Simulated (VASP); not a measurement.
A run of VASP 6.6.1 is set up as follows.

Contents of INCAR:

```
PREC = Accurate ; ENCUT = 520
EDIFF = 1E-7 ; ISMEAR = 0
SIGMA = 0.1 ; LREAL = F
LASPH = T ; NELM = 120
ALGO = Normal ; ISIF = 2
LWAVE = F ; LCHARG = F
LDIPOL = T ; IDIPOL = 3
DIPOL = 0.5 0.5 0.359 ; GGA = PE
IBRION = 2 ; NSW = 36
EDIFFG = -0.025 ; GGA_COMPAT = F
NELMIN = 4 ; NELMDL = -8
KPAR = 4
```

Contents of KPOINTS:

```
Automatic mesh
0
Gamma
  9 6 1
```

The input POSCAR:

```
Ti6C
1.0
    2.8319727860      0.0000000000      0.0000000000
    0.0000000000      4.5793473380      0.0000000000
    0.0000000000      0.0000000000     22.0506909065
Ti C
6 1
Selective dynamics
Direct
    0.5000000000      0.0000000000      0.1814002118  F F F
    0.0000000000      0.5000000000      0.2413504290  F F F
    0.5000000000      0.0000000000      0.3013006462  F F F
    0.5000000000      0.5000000000      0.3625816208  F F F
    0.0000000000      0.0000000000      0.4208167734  F F F
    0.5000000000      0.5000000000      0.4784743912  F F F
    0.5000000000      0.9000000000      0.5238244441  F F T
```

Potentials or basis: VASP PAW PBE potentials, release 64 (Ti_sv, C).

Launch:

```console
$ cat potpaw_PBE.64/Ti_sv/POTCAR potpaw_PBE.64/C/POTCAR > POTCAR
$ mpirun -np 4 vasp_std > vasp.out
```

Task: What does it give for the band gap on the k mesh?

Result: Zero (bands 38 and 39 overlap by 0.09 eV).

Task: What does it give for the energy gained by relaxing?

Result: 238.3 meV/atom.

The path:
| step | energy change (eV) | largest force on free atoms (eV/Å) | pressure (GPa) |
| --- | --- | --- | --- |
| 1 | 0.0000 | 3.0381 | -3.11 |
| 2 | -0.4259 | 2.7500 | -2.80 |
| 3 | -1.3331 | 1.3533 | -1.26 |
| 4 | -0.0356 | 6.8956 | 5.10 |
| 5 | -1.5147 | 1.1810 | -0.55 |
| 6 | -1.5513 | 1.5876 | 1.85 |
| 7 | -1.6558 | 0.4377 | 0.36 |
| 8 | -1.6669 | 0.1502 | 0.84 |
| 9 | -1.6681 | 0.0167 | 0.71 |

Run time: the PBE relaxation behind this (7 atoms in its input) took 26 min (wall time) on 4 MPI ranks of Intel Xeon Platinum 8259CL (Skylake/Cascade Lake). The host was shared with other jobs, which can slow a run.
